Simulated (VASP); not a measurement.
# CoO (I4/mmm) in VASP: single point with PBE+U

Aim: the single point of CoO with PBE+U.

All numbers are computed with VASP 6.6.1; they aren't measurements. Logs are shortened: lines on timing, memory, paths and dates and some standing lists are left out, and cuts for length are marked.

## Step 1: The cell of the first run

It takes space group I4/mmm (No. 139, tetragonal). The conventional cell has a = 2.975 Å, b = 2.975 Å, c = 4.158 Å, α = 90.00°, β = 90.00°, γ = 90.00°. Co (site symmetry 4/mmm) has 6 O at 2.08 to 2.10 Å within 2.8 Å. O (site symmetry 4/mmm) has 6 Co at 2.08 to 2.10 Å within 2.8 Å.

## Step 2: Single point, PBE+U

INCAR reads:

```
PREC = Accurate ; ENCUT = 700
EDIFF = 1E-6 ; ISMEAR = 0
SIGMA = 0.02 ; LREAL = False
LASPH = True ; NELM = 200
ALGO = Normal ; ISIF = 2
LWAVE = False ; LCHARG = False
LMAXMIX = 4 ; LDAU = True
LDAUTYPE = 2 ; LDAUL = 2 -1
LDAUU = 3.32 0 ; LDAUJ = 0 0
LDAUPRINT = 1 ; GGA = PE
NBANDS = 18 ; GGA_COMPAT = False
```

KPOINTS reads:

```
Automatic mesh
0
Gamma
  12 12 12
```

POSCAR reads:

```
CoO
1.0
   -1.4876192741      1.4876192741      2.0787701130
    1.4876192741     -1.4876192741      2.0787701130
    1.4876192741      1.4876192741     -2.0787701130
Co O
1 1
Direct
    0.0000000000      0.0000000000      0.0000000000
    0.5000000000      0.5000000000      0.0000000000
```

Potentials or basis: VASP PAW PBE potentials, release 64 (Co_sv, O).

Launch:

```console
cat potpaw_PBE.64/Co_sv/POTCAR potpaw_PBE.64/O/POTCAR > POTCAR
mpirun -np 1 vasp_std > vasp.out
```

OUTCAR:

```text
PREC = Accurate
   ENCUT = 700
   EDIFF = 1E-6
   ISMEAR = 0
   LREAL = False
   LASPH = True
   NELM = 200
   ISIF = 2
   GGA = PE

 ion  position               nearest neighbor table
   1  0.000  0.000  0.000-   2 2.08   2 2.08   2 2.10   2 2.10   2 2.10   2 2.10
   2  0.500  0.500  0.000-   1 2.08   1 2.08   1 2.10   1 2.10   1 2.10   1 2.10

  LATTYP: Found a body centered tetragonal cell.
 ALAT       =     2.9752385482
 C/A-ratio  =     1.3973804650

  Lattice vectors:

 A1 = (  -1.4876192741,   1.4876192741,   2.0787701130)
 A2 = (   1.4876192741,  -1.4876192741,   2.0787701130)
 A3 = (   1.4876192741,   1.4876192741,  -2.0787701130)

Analysis of symmetry for initial positions (statically):
=====================================================================
 Subroutine PRICEL returns:
 Original cell was already a primitive cell.

 Routine SETGRP: Setting up the symmetry group for a
 body centered tetragonal supercell.

 Subroutine GETGRP returns: Found 16 space group operations
 (whereof 16 operations were pure point group operations)
 out of a pool of 16 trial point group operations.

The static configuration has the point symmetry D_4h.

Analysis of symmetry for dynamics (positions and initial velocities):
=====================================================================
 Subroutine PRICEL returns:
 Original cell was already a primitive cell.

 Routine SETGRP: Setting up the symmetry group for a
 body centered tetragonal supercell.

 Subroutine GETGRP returns: Found 16 space group operations
 (whereof 16 operations were pure point group operations)
 out of a pool of 16 trial point group operations.

The dynamic configuration has the point symmetry D_4h.

 Subroutine INISYM returns: Found 16 space group operations
 (whereof 16 operations are pure point group operations),
 and found     1 'primitive' translations

[... 144 lines left out ...]
  0.0000  0.9089 -0.0000 -0.0000 -0.0000
 -0.0000 -0.0000  0.3382 -0.0000 -0.0000
  0.0000 -0.0000 -0.0000  0.9089 -0.0000
  0.0000 -0.0000 -0.0000 -0.0000  0.9080

spin component  2

  0.3718  0.0000 -0.0000  0.0000  0.0000
  0.0000  0.9089 -0.0000 -0.0000 -0.0000
 -0.0000 -0.0000  0.3382 -0.0000 -0.0000
  0.0000 -0.0000 -0.0000  0.9089 -0.0000
  0.0000 -0.0000 -0.0000 -0.0000  0.9080

 occupancies and eigenvectors

  o =  0.3382  v =  0.0000 -0.0000 -1.0000  0.0000 -0.0000  0.0000  0.0000  0.0000  0.0000  0.0000      0.0000  0.0000  0.0000  0.0000  0.0000  0.0000  0.0000  0.0000  0.0000  0.0000
  o =  0.3382  v =  0.0000  0.0000  0.0000  0.0000  0.0000  0.0000 -0.0000 -1.0000  0.0000 -0.0000      0.0000  0.0000  0.0000  0.0000  0.0000  0.0000  0.0000  0.0000  0.0000  0.0000
  o =  0.3718  v =  1.0000  0.0000  0.0000  0.0000  0.0000  0.0000  0.0000  0.0000  0.0000  0.0000      0.0000  0.0000  0.0000  0.0000  0.0000  0.0000  0.0000  0.0000  0.0000  0.0000
  o =  0.3718  v =  0.0000  0.0000  0.0000  0.0000  0.0000  1.0000  0.0000  0.0000  0.0000  0.0000      0.0000  0.0000  0.0000  0.0000  0.0000  0.0000  0.0000  0.0000  0.0000  0.0000
  o =  0.9080  v =  0.0000  0.0000  0.0000  0.0000  0.0000  0.0000  0.0000 -0.0000  0.0000  1.0000      0.0000  0.0000  0.0000  0.0000  0.0000  0.0000  0.0000  0.0000  0.0000  0.0000
  o =  0.9080  v =  0.0000  0.0000 -0.0000  0.0000  1.0000  0.0000  0.0000  0.0000  0.0000  0.0000      0.0000  0.0000  0.0000  0.0000  0.0000  0.0000  0.0000  0.0000  0.0000  0.0000
  o =  0.9089  v =  0.0000  0.7272  0.0000  0.6864 -0.0000  0.0000  0.0000  0.0000  0.0000  0.0000      0.0000  0.0000  0.0000  0.0000  0.0000  0.0000  0.0000  0.0000  0.0000  0.0000
  o =  0.9089  v =  0.0000  0.0000  0.0000  0.0000  0.0000  0.0000  0.7272  0.0000  0.6864 -0.0000      0.0000  0.0000  0.0000  0.0000  0.0000  0.0000  0.0000  0.0000  0.0000  0.0000
  o =  0.9089  v =  0.0000  0.0000  0.0000  0.0000  0.0000  0.0000 -0.6864  0.0000  0.7272  0.0000      0.0000  0.0000  0.0000  0.0000  0.0000  0.0000  0.0000  0.0000  0.0000  0.0000
  o =  0.9089  v =  0.0000 -0.6864  0.0000  0.7272  0.0000  0.0000  0.0000  0.0000  0.0000  0.0000      0.0000  0.0000  0.0000  0.0000  0.0000  0.0000  0.0000  0.0000  0.0000  0.0000

 number of electron      22.9999981 magnetization

 Free energy of the ion-electron system (eV)
  ---------------------------------------------------
  ext. energy  EPLUGINS =         0.00000000
  ---------------------------------------------------
  free energy    TOTEN  =       -10.25362271 eV

  energy without entropy =      -10.25298532  energy(sigma->0) =      -10.25330402

 E-fermi :   9.8445     XC(G=0): -12.9440

 val. band max:        9.8443950952   @ k =  -0.2500  -0.3333   0.0833
 cond. band min:       9.8534784548   @ k =  -0.3333   0.5000   0.3333
 fundamental gap:      0.0090833596
 Fermi energy:         9.8445020514

 k-point     1 :       0.0000    0.0000    0.0000
  band No.  band energies     occupation
      1     -85.1390      2.00000
      2     -48.5009      2.00000
      3     -48.4063      2.00000
      4     -48.4063      2.00000
      5     -11.1936      2.00000
      6       6.0332      2.00000
[... 481 lines left out ...]
      5     -10.0607      2.00000
      6       1.9752      2.00000
[... 10 lines left out ...]
     17      24.9428      0.00000
     18      29.2970      0.00000

 [... further k-points ...]

------------------------ aborting loop because EDIFF is reached ----------------------------------------

  FORCE on cell =-STRESS in cart. coord.  units (eV):
  Direction    XX          YY          ZZ          XY          YZ          ZX
  --------------------------------------------------------------------------------------
  -------------------------------------------------------------------------------------
  Total       -1.4141585     -1.4141585     -1.4223645      0.0000000      0.0000000     -0.0000000
  in kB     -123.1285121   -123.1285121   -123.8429922      0.0000000      0.0000000     -0.0000000
  external PRESSURE =    -123.3666722 kB  Pullay stress =       0.0000000 kB

 VOLUME and BASIS-vectors are now :
 -----------------------------------------------------------------------------
  energy-cutoff  :      700.00
  volume of cell :       18.40
      direct lattice vectors                 reciprocal lattice vectors
    -1.487619274  1.487619274  2.078770113     0.000000000  0.336107503  0.240526837
     1.487619274 -1.487619274  2.078770113     0.336107503  0.000000000  0.240526837
     1.487619274  1.487619274 -2.078770113     0.336107503  0.336107503  0.000000000

 POSITION                                       TOTAL-FORCE (eV/Angst)
 -----------------------------------------------------------------------------------
      0.00000      0.00000      0.00000        -0.000000      0.000000     -0.000000
      0.00000      0.00000      2.07877         0.000000     -0.000000      0.000000
 -----------------------------------------------------------------------------------
    total drift:                                0.000000     -0.000000     -0.000000

  FREE ENERGIE OF THE ION-ELECTRON SYSTEM (eV)
  ---------------------------------------------------
  free  energy   TOTEN  =       -10.2536227134 eV

  energy  without entropy=      -10.2529853176  energy(sigma->0) =      -10.25330402
```

Wall time 61 s (1 thread of Intel Xeon Platinum 8488C (Sapphire Rapids), shared host); peak memory 0.21 GiB.

Results:

```yaml
Free_energy: -10.2536 eV
Pressure: -12.3 GPa
Band_gap_on_the_k_mesh: zero (an odd number of electrons rules out a gap without spin polarisation)
```

Levels at points of the mesh, in eV from the Fermi level:
```tsv
k point	band 9	band 10	band 11	band 12	band 13	band 14	band 15	band 16
(0.00, 0.00, 0.00)	-3.07	-3.07	-2.96	-1.02	-0.97	1.24	16.81	18.22
(0.50, 0.00, 0.00)	-2.04	-2.04	-1.66	1.64	1.76	5.10	9.74	13.72
(0.50, 0.50, 0.00)	-4.07	-1.86	-1.83	-0.52	-0.01	6.48	9.88	11.83
(0.50, 0.50, 0.50)	-4.02	-1.88	-1.88	-0.53	0.03	6.49	10.02	11.69
```

Eigenvalues of the final occupation matrices:
| site | spin | trace | eigenvalues |
| --- | --- | --- | --- |
| site 1 d | 1 | 3.44 | 0.34 0.37 0.91 0.91 0.91 |
| site 1 d | 2 | 3.44 | 0.34 0.37 0.91 0.91 0.91 |

Caveat: the cell stands under tension; an odd number of electrons without spin polarisation forces a metal; a magnetic or distorted state may lie lower; the run has no spin polarisation; U without spin polarisation on a metal has little footing. Spin polarisation is off, so any magnetic state and its effect on volume and gap are missing.
